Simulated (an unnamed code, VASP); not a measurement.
**LaScN2 in VASP and in the unnamed code**

The input POSCAR:

```
LaScN2
1.0
    3.4923800424      0.0000000000      0.0000000000
    0.0000000000      3.4923800424      0.0000000000
    0.0000000000      0.0000000000      4.9030829035
Sc N La
1 2 1
Direct
    0.0000000000      0.0000000000      0.0000000000
    0.0000000000      0.0000000000      0.5000000000
    0.5000000000      0.5000000000      0.0000000000
    0.5000000000      0.5000000000      0.5000000000
```

File INCAR.step1:

```
SYSTEM = LaScN2
PREC = Accurate
ENCUT = 520
ISMEAR = -1
SIGMA = 0.02
LREAL = .False.
LASPH = .True.
NELM = 60
NBANDS = 24
GGA = PE
ALGO = Normal
EDIFF = 1E-4
LWAVE = .True.
LCHARG = .False.
```

INCAR.step2

```
SYSTEM = LaScN2
PREC = Accurate
ENCUT = 520
EDIFF = 1E-6
ISMEAR = -1
SIGMA = 0.02
LREAL = .False.
LASPH = .True.
NELM = 60
ALGO = Normal
ISIF = 2
LWAVE = .False.
LCHARG = .False.
METAGGA = R2SCAN
LMIXTAU = .True.
NBANDS = 24
ISTART = 1
```

Contents of KPOINTS:

```
regular mesh
0
Gamma
  6 6 4
  0 0 0
```

Input for the unnamed code:

```yaml
crystal:
  lattice:
    - [3.4923800424, 0.0, 0.0]
    - [0.0, 3.4923800424, 0.0]
    - [0.0, 0.0, 4.9030829035]
  atoms:
    - { symbol: Sc, position: [0.0, 0.0, 0.0] }
    - { symbol: "N", position: [0.0, 0.0, 0.5] }
    - { symbol: La, position: [0.5, 0.5, 0.5] }
    - { symbol: "N", position: [0.5, 0.5, 0.0] }
kpoints:
  mp_grid: { grid: [6, 6, 4] }
hamiltonian:
  xc: r2scan
scf:
  occupations: { method: fermi_dirac, width: 0.02 }
  n_extra_bands: 5
output:
  forces: true
  stress: true
  eigenvalues: true
```

Alike in both runs: task single point; functional r2SCAN; k mesh 6 × 6 × 4; occupations fermi-dirac, width 0.02 eV; no spin polarisation.

|  | VASP | unnamed code |
| --- | --- | --- |
| version | VASP 6.6.1 | unnamed code |
| potentials or method | VASP PAW PBE potentials, release 64 (Sc_sv, N, La) | plane waves, PAW |
| plane-wave cutoff (eV) | 520 | 500 |
| valence electrons in the cell | 32 | 32 |

```csv
,VASP,unnamed code,unnamed code less VASP
pressure (GPa),4.8,4.9,+0.02
```

VASP's potentials were made for PBE, not for r2SCAN.

Neither program's run includes spin-orbit coupling.

How long it took:

- unnamed code: 3.9 s of wall time on 2 threads of an Arm Neoverse V2, started by `dft run input.yaml --threads 2 --pin off --max-ram 2764MiB --backend cpu --events-out ev --progress --plain --runs-dir out`.

Each run was timed once on a shared host, so it is rough. A run may also have computed things that aren't shown. The unnamed code was a development build. These times show the scale of the cost.
